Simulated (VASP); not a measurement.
# Ir (Fm-3m) in VASP: relaxation of cell and atoms with PBE

Aim: the relaxation of cell and atoms of Ir with PBE.

Program: VASP 6.6.1. These are calculated values, not measurements. Logs are shortened: lines on timing, memory, paths and dates and some standing lists are left out, and cuts for length are marked.

### Step 1. The cell of the first run

The structure is cubic, space group Fm-3m (No. 225). The conventional cell has a = 3.850 Å, b = 3.850 Å, c = 3.850 Å, α = 90.00°, β = 90.00°, γ = 90.00°. Within 3.6 Å of Ir (site symmetry m-3m) lie 12 Ir at 2.72 Å.

### Step 2. Relaxation of cell and atoms, PBE

INCAR reads:

```
SYSTEM = Ir
PREC = Accurate
ENCUT = 500
EDIFF = 1E-7
ISMEAR = 0
SIGMA = 0.1
LREAL = .False.
LASPH = .True.
NELM = 120
ALGO = Normal
ISIF = 3
LWAVE = .False.
LCHARG = .False.
GGA = PE
IBRION = 2
NSW = 80
EDIFFG = -0.003
GGA_COMPAT = .False.
NELMIN = 4
```

KPOINTS reads:

```
regular mesh
0
Gamma
  12 12 12
  0 0 0
```

POSCAR reads:

```
Ir
1.0
    0.0000000000      1.9250000000      1.9250000000
    1.9250000000      0.0000000000      1.9250000000
    1.9250000000      1.9250000000      0.0000000000
Ir
1
Direct
    0.0000000000      0.0000000000      0.0000000000
```

Potentials or basis: VASP PAW PBE potentials, release 64 (Ir).

Command:

```console
$ cat potpaw_PBE.64/Ir/POTCAR > POTCAR
$ mpirun -np 1 vasp_std > vasp.out
```

OUTCAR:

```text
SYSTEM = Ir
   PREC = Accurate
   ENCUT = 500
   EDIFF = 1E-7
   ISMEAR = 0
   LREAL = .False.
   LASPH = .True.
   NELM = 120
   ISIF = 3
   GGA = PE
   IBRION = 2
   NSW = 80
   EDIFFG = -0.003
   NELMIN = 4

 ion  position               nearest neighbor table
   1  0.000  0.000  0.000-

  LATTYP: Found a face centered cubic cell.
 ALAT       =     3.8500000000

  Lattice vectors:

 A1 = (   0.0000000000,   1.9250000000,   1.9250000000)
 A2 = (   1.9250000000,   0.0000000000,   1.9250000000)
 A3 = (   1.9250000000,   1.9250000000,   0.0000000000)

Analysis of symmetry for initial positions (statically):
=====================================================================
 Subroutine PRICEL returns:
 Original cell was already a primitive cell.

 Routine SETGRP: Setting up the symmetry group for a
 face centered cubic supercell.

 Subroutine GETGRP returns: Found 48 space group operations
 (whereof 48 operations were pure point group operations)
 out of a pool of 48 trial point group operations.

The static configuration has the point symmetry O_h .

Analysis of symmetry for dynamics (positions and initial velocities):
=====================================================================
 Subroutine PRICEL returns:
 Original cell was already a primitive cell.

 Routine SETGRP: Setting up the symmetry group for a
 face centered cubic supercell.

 Subroutine GETGRP returns: Found 48 space group operations
 (whereof 48 operations were pure point group operations)
 out of a pool of 48 trial point group operations.

The dynamic configuration has the point symmetry O_h .

 Subroutine INISYM returns: Found 48 space group operations
 (whereof 48 operations are pure point group operations),
 and found     1 'primitive' translations

----------------------------------------------------------------------------------------

                                     Primitive cell

  volume of cell :      14.2667

  direct lattice vectors                    reciprocal lattice vectors
     0.000000000  1.925000000  1.925000000    -0.259740260  0.259740260  0.259740260
     1.925000000  0.000000000  1.925000000     0.259740260 -0.259740260  0.259740260
     1.925000000  1.925000000  0.000000000     0.259740260  0.259740260 -0.259740260

  length of vectors
     2.722361108  2.722361108  2.722361108     0.449883327  0.449883327  0.449883327

  position of ions in fractional coordinates (direct lattice)
[... 83 lines left out ...]
   ISIF   =      3    stress and relaxation
   ISYM   =      2    0-nonsym 1-usesym 2-fastsym
   POTIM  = 0.5000    time-step for ionic-motion
   TEBEG  =    0.0;   TEEND  =   0.0 temperature during run
   PSTRESS=    0.0 pullay stress
   NELECT =       9.0000    total number of electrons
   NUPDOWN=      -1.0000    fix difference up-down
   EMIN   =  10.00;   EMAX   =-10.00  energy-range for DOS
   EFERMI =   0.00;   METHOD = LEGACY
   ISMEAR =     0;   SIGMA  =   0.10  broadening in eV -4-tet -1-fermi 0-gaus
   EFERMI_NEDOS =   21; number of points for ismear=-14 and -15
   IALGO  =     38    algorithm
   IMIX   =      4    mixing-type and parameters
     AMIX     =   0.40;   BMIX     =  1.00
     AMIX_MAG =   1.60;   BMIX_MAG =  1.00
  volume/ion in A,a.u.               =      14.27        96.28
  Fermi-wavevector in a.u.,A,eV,Ry     =   1.404047  2.653264 26.821812  1.971348
  Thomas-Fermi vector in A             =   2.526648
   LORBIT       =      0    0 simple, 1 ext, 2 COOP (PROOUT), +10 PAW based schemes
   GGA     = PE    functional components
   LHFCALC =     F    Hartree Fock is set to
   AEXX    =    0.0000 exact exchange contribution
   IVDW    =     0    specifies the selected vdW correction
   LEPSILON=     F    determine dielectric tensor
   LRPA    =     F    only Hartree local field effects (RPA)
 conjugate gradient relaxation of ions
 non-spin polarized calculation
 Gauss-broadening in eV      SIGMA  =   0.10
  energy-cutoff  :      500.00
  volume of cell :       14.27
 maximum number of plane-waves:       380
   NGX =  9   NGY =  9   NGZ =  9

--------------------------------------- Ionic step        1  -------------------------------------------

 number of electron       9.0000000 magnetization

 Free energy of the ion-electron system (eV)
  ---------------------------------------------------
  ext. energy  EPLUGINS =         0.00000000
  ---------------------------------------------------
  free energy    TOTEN  =        -8.86419492 eV

  energy without entropy =       -8.86145387  energy(sigma->0) =       -8.86282440

------------------------ aborting loop because EDIFF is reached ----------------------------------------

  FORCE on cell =-STRESS in cart. coord.  units (eV):
  Direction    XX          YY          ZZ          XY          YZ          ZX
  --------------------------------------------------------------------------------------
  -------------------------------------------------------------------------------------
  Total        0.5288085      0.5288085      0.5288085     -0.0000000     -0.0000000     -0.0000000
  in kB       59.3863776     59.3863776     59.3863776     -0.0000000     -0.0000000     -0.0000000
  external PRESSURE =      59.3863776 kB  Pullay stress =       0.0000000 kB
[... 22 lines left out ...]
--------------------------------------- Ionic step        2  -------------------------------------------

 number of electron       9.0000000 magnetization

 E-fermi :   9.0231     XC(G=0): -13.4930

 val. band max:        9.0180427881   @ k =  -0.2500   0.0833   0.0000
 cond. band min:       9.1323358260   @ k =   0.3333   0.1667   0.0833
 fundamental gap:      0.1142930379
 Fermi energy:         9.0231068806

 k-point     1 :       0.0000    0.0000    0.0000
  band No.  band energies     occupation
      1      -1.2303      2.00000
      2       5.5877      2.00000
      3       5.5877      2.00000
      4       5.5877      2.00000
      5       7.9340      2.00000
      6       7.9340      2.00000
      7      23.4704      0.00000
      8      28.5591      0.00000
[... 322 lines left out ...]
--------------------------------------- Ionic step        4  -------------------------------------------

 number of electron       9.0000000 magnetization

 Free energy of the ion-electron system (eV)
  ---------------------------------------------------
  ext. energy  EPLUGINS =         0.00000000
  ---------------------------------------------------
  free energy    TOTEN  =        -8.86841639 eV

  energy without entropy =       -8.86557796  energy(sigma->0) =       -8.86699717

 E-fermi :  10.0170     XC(G=0): -13.8425

 val. band max:       10.0081047415   @ k =  -0.2500   0.0833   0.0000
 cond. band min:      10.1365497410   @ k =   0.3333   0.1667   0.0833
 fundamental gap:      0.1284449994
 Fermi energy:        10.0170428782

 k-point     1 :       0.0000    0.0000    0.0000
  band No.  band energies     occupation
      1      -0.8723      2.00000
      2       6.2394      2.00000
      3       6.2394      2.00000
      4       6.2394      2.00000
      5       8.8215      2.00000
      6       8.8215      2.00000
      7      24.3585      0.00000
      8      29.7937      0.00000
[... 281 lines left out ...]
  FREE ENERGIE OF THE ION-ELECTRON SYSTEM (eV)
  ---------------------------------------------------
  free  energy   TOTEN  =        -8.8684163875 eV

  energy  without entropy=       -8.8655779603  energy(sigma->0) =       -8.86699717

 reached required accuracy - stopping structural energy minimisation
```

Wall time 19 s (1 thread of Intel Xeon 8481C, shared host); peak memory 0.14 GiB.

Results:

- Free energy: -8.8684 eV
- Relaxed volume: 14.50 Å³/atom
- Relaxed cell: a = 2.737 Å, b = 2.737 Å, c = 2.737 Å, α = 60.00°, β = 60.00°, γ = 60.00°
- Space group after relaxing (to 0.1 Å): Fm-3m (No. 225)
- Energy gained by relaxing: 4.2 meV/atom
- Ionic steps: 4
- Pressure after relaxing: 0.0 GPa
- Band gap on the k mesh: zero (an odd number of electrons rules out a gap without spin polarisation)

The path:
```csv
step,energy change (eV),largest force (eV/Å),pressure (GPa),volume (Å³)
1,0.0000,0.0000,5.94,14.27
2,0.0484,0.0000,-17.87,15.39
3,-0.0042,0.0000,-0.14,14.51
4,-0.0042,0.0000,-0.01,14.50
```

Final structure:
```
Ir
1.0
     0.00000    1.93544    1.93544
     1.93544    0.00000    1.93544
     1.93544    1.93544    0.00000
Ir
1
Cartesian
  0.0000 0.0000 0.0000
```

Caveat: spin-orbit coupling is left out, which moves the levels of the heavy elements.

The gap in the log of VASP goes by the Fermi energy; the results here count the filled bands.